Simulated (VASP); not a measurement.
In4Sb: single point with PBEsol

Crystal: In4Sb.

```xyz
5
Lattice="6.4559 0.0000 0.0000 -3.2280 5.5910 0.0000 0.0000 0.0000 5.6406" Properties=species:S:1:pos:R:3 pbc="T T T"
In    3.2280    0.0000    2.8203
In   -1.6140    2.7955    2.8203
In    1.6140    2.7955    2.8203
In    0.0000    0.0000    2.8203
Sb    0.0000    0.0000    0.0000
```

* Program: VASP 6.6.1
* Task: single point
* Functional: PBEsol
* Potentials or basis: VASP PAW PBE potentials, release 64 (In_d, Sb)
* Cutoff: 500 eV
* k mesh: 6 × 6 × 8
* Occupations: tetrahedron
* Spin: no spin polarisation

| Quantity | Value |
| --- | --- |
| Pressure | -1.5 GPa |
| Band gap on the k mesh | zero (an odd number of electrons rules out a gap without spin polarisation) |

Stress tensor (GPa, compression positive):
```
-1.57  0.00  0.00
 0.00 -1.57  0.00
 0.00  0.00 -1.25
```

Levels at points of the mesh, in eV from the Fermi level:
| k point | band 26 | band 27 | band 28 | band 29 | band 30 | band 31 | band 32 | band 33 |
| --- | --- | --- | --- | --- | --- | --- | --- | --- |
| (0.00, 0.00, 0.00) | -2.80 | -2.80 | -2.40 | -2.14 | 0.72 | 0.72 | 0.78 | 3.19 |
| (0.50, 0.00, 0.00) | -2.98 | -0.59 | -0.46 | 0.50 | 0.84 | 1.57 | 1.92 | 2.04 |
| (0.00, 0.00, 0.50) | -2.23 | -2.23 | -2.06 | -0.77 | -0.61 | -0.61 | 2.08 | 2.08 |
| (0.50, 0.00, 0.50) | -1.81 | -0.90 | 0.33 | 0.57 | 0.84 | 1.97 | 2.05 | 2.21 |

Run time: 7.4 min on 1 thread of Oxide Virtual Turin-like Processor, on a shared host, peak memory 0.39 GiB.

Caveat: the PAW data sets were made with another functional, which shifts forces and pressure a little; spin-orbit coupling is left out, which moves the levels of the heavy elements; tetrahedron occupations give inexact forces and stress in metals.
